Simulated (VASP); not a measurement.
# MnI3 (Pm-3m) in VASP: further runs, part 2 of 2

VASP 6.6.1. Earlier steps stand in the parts before.

## 3. Single point, PBE+U, collinear spin (46.24 Å³/atom)

This run uses another cell than the first one, of 46.24 Å³/atom.

INCAR

```
PREC = Accurate
ENCUT = 500
EDIFF = 1E-6
ISMEAR = 0
SIGMA = 0.05
LREAL = F
LASPH = T
NELM = 200
ALGO = Normal
ISIF = 2
LWAVE = F
LCHARG = F
ISPIN = 2
MAGMOM = 5.01 -0.1 -0.1 -0.1
LORBIT = 11
LMAXMIX = 4
LDAU = T
LDAUTYPE = 2
LDAUL = 2 -1
LDAUU = 3.9 0
LDAUJ = 0 0
LDAUPRINT = 1
GGA = PE
NBANDS = 29
GGA_COMPAT = F
```

KPOINTS

```
Automatic mesh
0
Gamma
  4 4 4
```

POSCAR

```
MnI3
1.0
    5.6976643660      0.0000000000      0.0000000000
    0.0000000000      5.6976643660      0.0000000000
    0.0000000000      0.0000000000      5.6976643660
Mn I
1 3
Direct
    0.0000000000      0.0000000000      0.0000000000
    0.5000000000      0.0000000000      0.0000000000
    0.0000000000      0.0000000000      0.5000000000
    0.0000000000      0.5000000000      0.0000000000
```

Potentials or basis: VASP PAW PBE potentials, release 64 (Mn_pv, I).

Started as:

```sh
$ cat potpaw_PBE.64/Mn_pv/POTCAR potpaw_PBE.64/I/POTCAR > POTCAR
$ mpirun -np 1 vasp_std > vasp.out
```

OUTCAR:

```text
PREC = Accurate
   ENCUT = 500
   EDIFF = 1E-6
   ISMEAR = 0
   LREAL = F
   LASPH = T
   NELM = 200
   ISIF = 2
   ISPIN = 2
   LORBIT = 11
   GGA = PE

 ion  position               nearest neighbor table
   1  0.000  0.000  0.000-   2 2.85   3 2.85   4 2.85   3 2.85   4 2.85   2 2.85
   2  0.500  0.000  0.000-   1 2.85   1 2.85
   3  0.000  0.000  0.500-   1 2.85   1 2.85
   4  0.000  0.500  0.000-   1 2.85   1 2.85

  LATTYP: Found a simple cubic cell.
 ALAT       =     5.6976643660

  Lattice vectors:

 A1 = (   5.6976643660,   0.0000000000,   0.0000000000)
 A2 = (   0.0000000000,   5.6976643660,   0.0000000000)
 A3 = (   0.0000000000,   0.0000000000,   5.6976643660)

Analysis of symmetry for initial positions (statically):
=====================================================================
 Subroutine PRICEL returns:
 Original cell was already a primitive cell.

 Routine SETGRP: Setting up the symmetry group for a
 simple cubic supercell.

 Subroutine GETGRP returns: Found 48 space group operations
 (whereof 48 operations were pure point group operations)
 out of a pool of 48 trial point group operations.

The static configuration has the point symmetry O_h .

Analysis of symmetry for dynamics (positions and initial velocities):
=====================================================================
 Subroutine PRICEL returns:
 Original cell was already a primitive cell.

 Routine SETGRP: Setting up the symmetry group for a
 simple cubic supercell.

 Subroutine GETGRP returns: Found 48 space group operations
 (whereof 48 operations were pure point group operations)
 out of a pool of 48 trial point group operations.

The dynamic configuration has the point symmetry O_h .

Analysis of structural, dynamic, and magnetic symmetry:
=====================================================================
 Subroutine PRICEL returns:
 Original cell was already a primitive cell.

 Routine SETGRP: Setting up the symmetry group for a
 simple cubic supercell.

 Subroutine GETGRP returns: Found 48 space group operations
 (whereof 48 operations were pure point group operations)
 out of a pool of 48 trial point group operations.

The overall configuration has the point symmetry O_h .

 Subroutine INISYM returns: Found 48 space group operations
 (whereof 48 operations are pure point group operations),
 and found     1 'primitive' translations

----------------------------------------------------------------------------------------

                                     Primitive cell

  volume of cell :     184.9654

  direct lattice vectors                    reciprocal lattice vectors
[... 117 lines left out ...]
   NGX = 21   NGY = 21   NGZ = 21

atom =   1  type =  1  l = 2

 onsite density matrix

spin component  1

  0.9371 -0.0000 -0.0000 -0.0000 -0.0000
 -0.0000  0.9371 -0.0000 -0.0000  0.0000
 -0.0000 -0.0000  0.9245 -0.0000 -0.0000
 -0.0000 -0.0000 -0.0000  0.9371  0.0000
 -0.0000  0.0000 -0.0000  0.0000  0.9245

spin component  2

  0.0224 -0.0000 -0.0000 -0.0000  0.0000
 -0.0000  0.0224  0.0000  0.0000 -0.0000
 -0.0000  0.0000  0.0765  0.0000 -0.0000
 -0.0000  0.0000  0.0000  0.0224  0.0000
  0.0000 -0.0000 -0.0000  0.0000  0.0765

 occupancies and eigenvectors

  o =  0.0224  v =  0.0000  0.0000  0.0000  0.0000  0.0000  0.0000  0.0378  0.0000 -0.9993 -0.0000      0.0000  0.0000  0.0000  0.0000  0.0000  0.0000  0.0000  0.0000  0.0000  0.0000
  o =  0.0224  v =  0.0000  0.0000  0.0000  0.0000  0.0000  0.0000  0.9993  0.0000  0.0378 -0.0000      0.0000  0.0000  0.0000  0.0000  0.0000  0.0000  0.0000  0.0000  0.0000  0.0000
  o =  0.0224  v =  0.0000  0.0000  0.0000  0.0000  0.0000  1.0000  0.0000  0.0000  0.0000  0.0000      0.0000  0.0000  0.0000  0.0000  0.0000  0.0000  0.0000  0.0000  0.0000  0.0000
  o =  0.0765  v =  0.0000  0.0000  0.0000  0.0000  0.0000  0.0000  0.0000  0.0049 -0.0000  1.0000      0.0000  0.0000  0.0000  0.0000  0.0000  0.0000  0.0000  0.0000  0.0000  0.0000
  o =  0.0765  v =  0.0000  0.0000  0.0000  0.0000  0.0000  0.0000 -0.0000 -1.0000  0.0000  0.0049      0.0000  0.0000  0.0000  0.0000  0.0000  0.0000  0.0000  0.0000  0.0000  0.0000
  o =  0.9245  v =  0.0000 -0.0000  0.0005 -0.0000 -1.0000  0.0000  0.0000  0.0000  0.0000  0.0000      0.0000  0.0000  0.0000  0.0000  0.0000  0.0000  0.0000  0.0000  0.0000  0.0000
  o =  0.9245  v =  0.0000 -0.0000  1.0000 -0.0000  0.0005  0.0000  0.0000  0.0000  0.0000  0.0000      0.0000  0.0000  0.0000  0.0000  0.0000  0.0000  0.0000  0.0000  0.0000  0.0000
  o =  0.9371  v =  1.0000  0.0000  0.0000  0.0000  0.0000  0.0000  0.0000  0.0000  0.0000  0.0000      0.0000  0.0000  0.0000  0.0000  0.0000  0.0000  0.0000  0.0000  0.0000  0.0000
  o =  0.9371  v =  0.0000  0.9955  0.0000  0.0947 -0.0000  0.0000  0.0000  0.0000  0.0000  0.0000      0.0000  0.0000  0.0000  0.0000  0.0000  0.0000  0.0000  0.0000  0.0000  0.0000
  o =  0.9371  v =  0.0000 -0.0947  0.0000  0.9955 -0.0000  0.0000  0.0000  0.0000  0.0000  0.0000      0.0000  0.0000  0.0000  0.0000  0.0000  0.0000  0.0000  0.0000  0.0000  0.0000

 number of electron      34.0000021 magnetization       4.3764979

 Free energy of the ion-electron system (eV)
  ---------------------------------------------------
  ext. energy  EPLUGINS =         0.00000000
  ---------------------------------------------------
  free energy    TOTEN  =       -12.84027052 eV

  energy without entropy =      -12.82993290  energy(sigma->0) =      -12.83510171

 E-fermi :   0.6655     XC(G=0):  -7.1266

 val. band max:        0.6634032665   @ k =   0.5000   0.2500   0.2500
 cond. band min:       0.6755855347   @ k =   0.2500   0.2500   0.0000
 fundamental gap:      0.0121822682
 Fermi energy:         0.6654547848

 spin component 1

 k-point     1 :       0.0000    0.0000    0.0000
  band No.  band energies     occupation
      1     -49.8445      1.00000
      2     -49.8445      1.00000
      3     -49.8445      1.00000
      4     -11.3977      1.00000
      5     -10.5459      1.00000
      6     -10.5459      1.00000
[... 309 lines left out ...]
     28       9.6963      0.00000
     29       9.7139      0.00000
 Fermi energy:         0.6654547848

 spin component 2

 k-point     1 :       0.0000    0.0000    0.0000
  band No.  band energies     occupation
      1     -45.0322      1.00000
      2     -45.0322      1.00000
      3     -45.0322      1.00000
      4     -11.4412      1.00000
      5     -10.5738      1.00000
      6     -10.5738      1.00000
[... 309 lines left out ...]
     28       9.8615      0.00000
     29       9.8615      0.00000

------------------------ aborting loop because EDIFF is reached ----------------------------------------

  FORCE on cell =-STRESS in cart. coord.  units (eV):
  Direction    XX          YY          ZZ          XY          YZ          ZX
  --------------------------------------------------------------------------------------
  -------------------------------------------------------------------------------------
  Total        0.4266246      0.4266246      0.4266246      0.0000000      0.0000000     -0.0000000
  in kB        3.6954378      3.6954378      3.6954378      0.0000000      0.0000000     -0.0000000
  external PRESSURE =       3.6954378 kB  Pullay stress =       0.0000000 kB

 VOLUME and BASIS-vectors are now :
 -----------------------------------------------------------------------------
  energy-cutoff  :      500.00
  volume of cell :      184.97
      direct lattice vectors                 reciprocal lattice vectors
     5.697664366  0.000000000  0.000000000     0.175510514  0.000000000  0.000000000
     0.000000000  5.697664366  0.000000000     0.000000000  0.175510514  0.000000000
     0.000000000  0.000000000  5.697664366     0.000000000  0.000000000  0.175510514

 POSITION                                       TOTAL-FORCE (eV/Angst)
 -----------------------------------------------------------------------------------
      0.00000      0.00000      0.00000         0.000000      0.000000      0.000000
      2.84883      0.00000      0.00000         0.000000      0.000000      0.000000
      0.00000      0.00000      2.84883         0.000000      0.000000      0.000000
      0.00000      2.84883      0.00000         0.000000      0.000000      0.000000
 -----------------------------------------------------------------------------------
    total drift:                                0.000000     -0.000000     -0.000000

  FREE ENERGIE OF THE ION-ELECTRON SYSTEM (eV)
  ---------------------------------------------------
  free  energy   TOTEN  =       -12.8402705198 eV

  energy  without entropy=      -12.8299328958  energy(sigma->0) =      -12.83510171

 total charge

# of ion       s       p       d       tot
------------------------------------------
    1        0.224   6.154   4.864  11.242
    2        1.513   2.754   0.011   4.278
    3        1.513   2.754   0.011   4.278
    4        1.513   2.754   0.011   4.278
--------------------------------------------------
tot          4.762  14.416   4.898  24.076

 magnetization (x)

# of ion       s       p       d       tot
------------------------------------------
    1        0.049   0.036   4.431   4.516
    2        0.004  -0.098   0.004  -0.091
    3        0.004  -0.098   0.004  -0.091
    4        0.004  -0.098   0.004  -0.091
--------------------------------------------------
tot          0.060  -0.259   4.442   4.243
```

stdout:

```text
POSCAR found type information on POSCAR MnI
 POSCAR found :  2 types and       4 ions
 scaLAPACK will be used
 LDA part: xc-table for (Slater+PW92), standard interpolation
 POSCAR, INCAR and KPOINTS ok, starting setup
 FFT: planning ... GRIDC
 FFT: planning ... GRID_SOFT
 FFT: planning ... GRID
 WAVECAR not read
 entering main loop
```

Wall time 2.4 min (1 thread of Intel Xeon 8259CL, shared host); peak memory 0.34 GiB.

What came out:

```
Free energy                                           : -12.8403 eV
Pressure                                              : 0.4 GPa
Net moment                                            : 4.38 μB per cell
Site moments                                          : Mn +4.52; I -0.09 μB
Valence electrons inside the program's atomic spheres : Mn 11.24; I 4.28
```

Eigenvalues of the final occupation matrices:
| site | spin | trace | eigenvalues |
| --- | --- | --- | --- |
| site 1 d | 1 | 4.66 | 0.92 0.92 0.94 0.94 0.94 |
| site 1 d | 2 | 0.22 | 0.02 0.02 0.02 0.08 0.08 |

Caveat: spin-orbit coupling is left out, which moves the levels of the heavy elements.

## 4. Single point, PBE+U, collinear spin (47.51 Å³/atom)

This run uses another cell than the first one, of 47.51 Å³/atom.

INCAR

```
SYSTEM = MnI3
ALGO = Normal ; EDIFF = 1E-6
ENCUT = 500 ; GGA = PE
GGA_COMPAT = .FALSE. ; ISIF = 2
ISMEAR = 0 ; ISPIN = 2
LASPH = .TRUE. ; LCHARG = .FALSE.
LDAU = .TRUE. ; LDAUJ = 0 0
LDAUL = 2 -1 ; LDAUPRINT = 1
LDAUTYPE = 2 ; LDAUU = 3.9 0
LMAXMIX = 4 ; LORBIT = 11
LREAL = .FALSE. ; LWAVE = .FALSE.
MAGMOM = 5.04 -0.11 -0.11 -0.11 ; NBANDS = 29
NELM = 200 ; PREC = Accurate
SIGMA = 0.05
```

KPOINTS

```
k-points
0
G
  4 4 4
  0 0 0
```

POSCAR

```
MnI3
1.0
    5.7493017988      0.0000000000      0.0000000000
    0.0000000000      5.7493017988      0.0000000000
    0.0000000000      0.0000000000      5.7493017988
Mn I
1 3
Direct
    0.0000000000      0.0000000000      0.0000000000
    0.5000000000      0.0000000000      0.0000000000
    0.0000000000      0.0000000000      0.5000000000
    0.0000000000      0.5000000000      0.0000000000
```

Started as:

```sh
$ cat potpaw_PBE.64/Mn_pv/POTCAR potpaw_PBE.64/I/POTCAR > POTCAR
$ mpirun -np 1 vasp_std > vasp.out
```

Run time: 2.4 min. Hardware: 1 thread of Intel Xeon 8259CL, shared host; peak memory 0.34 GiB.

It converged, with:

| Item | Value |
| --- | --- |
| Free energy | -12.8438 eV |
| Pressure | -0.1 GPa |
| Net moment | 4.38 μB per cell |
| Site moments | Mn +4.53; I -0.10 μB |
| Valence electrons inside the program's atomic spheres | Mn 11.22; I 4.27 |

Levels at points of the mesh, in eV from the Fermi level:
Spin up:
| k point | band 15 | band 16 | band 17 | band 18 | band 19 | band 20 | band 21 | band 22 | band 23 | band 24 |
| --- | --- | --- | --- | --- | --- | --- | --- | --- | --- | --- |
| (0.00, 0.00, 0.00) | -0.53 | -0.53 | -0.53 | -0.22 | -0.22 | -0.22 | 0.99 | 5.05 | 6.69 | 6.69 |
| (0.50, 0.00, 0.00) | -1.34 | -0.78 | -0.78 | -0.70 | -0.34 | -0.34 | 3.88 | 5.89 | 6.37 | 7.00 |
| (0.50, 0.50, 0.00) | -1.03 | -1.03 | -0.75 | -0.75 | 0.31 | 0.39 | 5.44 | 5.44 | 5.63 | 7.04 |
| (0.50, 0.50, 0.50) | -1.68 | 0.32 | 0.32 | 0.32 | 0.40 | 0.40 | 4.73 | 4.73 | 4.73 | 5.42 |
Spin down:
```tsv
k point	band 11	band 12	band 13	band 14	band 15	band 16	band 17	band 18	band 19	band 20
(0.00, 0.00, 0.00)	-0.61	-0.61	-0.31	-0.31	-0.31	2.33	2.68	2.68	2.68	2.90
(0.50, 0.00, 0.00)	-1.14	-1.14	-0.78	-0.42	-0.42	2.70	2.72	2.90	3.32	3.32
(0.50, 0.50, 0.00)	-1.12	-1.12	-1.09	-1.09	0.22	2.84	3.32	3.32	3.49	4.52
(0.50, 0.50, 0.50)	-1.66	-1.66	0.23	0.23	0.23	3.50	3.50	3.50	4.53	4.53
```

Eigenvalues of the final occupation matrices:
```
    site  spin  trace               eigenvalues
site 1 d     1   4.67  0.93 0.93 0.94 0.94 0.94
site 1 d     2   0.21  0.02 0.02 0.02 0.07 0.07
```

Caveat: spin-orbit coupling is left out, which moves the levels of the heavy elements.

## 5. Single point, PBE+U, collinear spin, ferromagnetic start

This run uses another cell than the first one, of 47.51 Å³/atom.

INCAR

```
SYSTEM = MnI3
  ALGO = Normal
  EDIFF = 1E-6
  ENCUT = 500
  GGA = PE
  GGA_COMPAT = .FALSE.
  ISIF = 2
  ISMEAR = 0
  ISPIN = 2
  LASPH = .TRUE.
  LCHARG = .FALSE.
  LDAU = .TRUE.
  LDAUJ = 0 0
  LDAUL = 2 -1
  LDAUPRINT = 1
  LDAUTYPE = 2
  LDAUU = 3.9 0
  LMAXMIX = 4
  LORBIT = 11
  LREAL = .FALSE.
  LWAVE = .FALSE.
  MAGMOM = 5.04 0 0 0
  NBANDS = 29
  NELM = 200
  PREC = Accurate
  SIGMA = 0.05
```

KPOINTS is that of step 4.

POSCAR is that of step 4.

Started as:

```sh
$ cat potpaw_PBE.64/Mn_pv/POTCAR potpaw_PBE.64/I/POTCAR > POTCAR
$ mpirun -np 1 vasp_std > vasp.out
```

It took 2.6 min on 1 thread of Intel Xeon 8259CL, shared host; peak memory 0.35 GiB.

The run converged. Its results:

```yaml
Free_energy: -12.8438 eV
Pressure: -0.1 GPa
Net_moment: 4.38 μB per cell
Site_moments: Mn +4.53; I -0.10 μB
Valence_electrons_inside_the_program's_atomic_spheres: Mn 11.22; I 4.27
```

Levels at points of the mesh, in eV from the Fermi level:
Spin up:
```
           k point  band 15  band 16  band 17  band 18  band 19  band 20  band 21  band 22  band 23  band 24
(0.00, 0.00, 0.00)    -0.53    -0.53    -0.53    -0.22    -0.22    -0.22     0.99     5.05     6.69     6.69
(0.50, 0.00, 0.00)    -1.34    -0.78    -0.78    -0.70    -0.34    -0.34     3.88     5.89     6.37     7.00
(0.50, 0.50, 0.00)    -1.03    -1.03    -0.75    -0.75     0.31     0.39     5.44     5.44     5.63     7.05
(0.50, 0.50, 0.50)    -1.68     0.32     0.32     0.32     0.40     0.40     4.73     4.73     4.73     5.42
```
Spin down:
```
           k point  band 12  band 13  band 14  band 15  band 16  band 17  band 18  band 19
(0.00, 0.00, 0.00)    -0.61    -0.31    -0.31    -0.31     2.33     2.68     2.68     2.68
(0.50, 0.00, 0.00)    -1.14    -0.78    -0.42    -0.42     2.70     2.72     2.90     3.32
(0.50, 0.50, 0.00)    -1.12    -1.09    -1.09     0.22     2.84     3.32     3.32     3.49
(0.50, 0.50, 0.50)    -1.66     0.23     0.23     0.23     3.50     3.50     3.50     4.53
```

Eigenvalues of the final occupation matrices:
```csv
site,spin,trace,eigenvalues
site 1 d,1,4.67,0.93 0.93 0.94 0.94 0.94
site 1 d,2,0.21,0.02 0.02 0.02 0.07 0.07
```

Caveat: spin-orbit coupling is left out, which moves the levels of the heavy elements. The state reached can hang on the start; a lower one may exist.

## 6. Overview

| spin | cell | gap on the mesh (eV) | pressure (GPa) | moment (μB) |
| --- | --- | --- | --- | --- |
| collinear, ferromagnetic start | a = 5.690 Å, 4 atoms | none | 0.4 | 4.38 |
| collinear | a = 5.698 Å, 4 atoms | none | 0.4 | 4.38 |
| collinear | a = 5.749 Å, 4 atoms | none | -0.1 | 4.38 |
| collinear, ferromagnetic start | a = 5.749 Å, 4 atoms | none | -0.1 | 4.38 |

Alike in all rows: task single point; level PBE+U; potentials or basis VASP PAW PBE potentials, release 64 (Mn_pv, I); Mn d U = 3.9 eV; k mesh 4 × 4 × 4; cutoff (eV) 500; smearing gaussian 0.05 eV.

Caveats: spin-orbit coupling is left out, which moves the levels of the heavy elements.

Absolute energies hang on the potentials; compare differences alone.

The gap in the log of VASP goes by the Fermi energy; the results here count the filled bands.